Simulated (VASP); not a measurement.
W, 1 atom in the cell. It takes space group Fm-3m (No. 225, cubic). The conventional cell has a = 3.955 Å, b = 3.955 Å, c = 3.955 Å, α = 90.00°, β = 90.00°, γ = 90.00°. Within 3.7 Å of W (site symmetry m-3m) lie 12 W at 2.80 Å.  This cell differs from its parent crystal: volume scaled by 0.9405.

| Item | Value |
| --- | --- |
| Program | VASP 6.6.1 |
| Task | single point |
| Functional | PBE |
| Potentials or basis | VASP PAW PBE potentials, release 64 (W_sv) |
| Cutoff | 520 eV |
| k mesh | 16 × 16 × 16 |
| Occupations | fermi-dirac, width 0.05 eV |
| Spin | no spin polarisation |
| Dipole correction | no |
| Further INCAR settings | ALGO = Normal; EDIFF = 1e-07; NBANDS = 13 |

Potentials or basis: VASP PAW PBE potentials, release 64 (W_sv).

The run is started by

```bash
$ cat potpaw_PBE.64/W_sv/POTCAR > POTCAR
$ mpirun -np 1 vasp_std > vasp.out
```

Hardware: 1 thread of Intel Xeon 8259CL, on a shared host.

**Question.** Estimate the wall time of this run.

**Answer.** Wall time 31 s on 1 thread of Intel Xeon 8259CL (shared host), peak memory 0.16 GiB. Counts: scf iterations 13, k points 145.
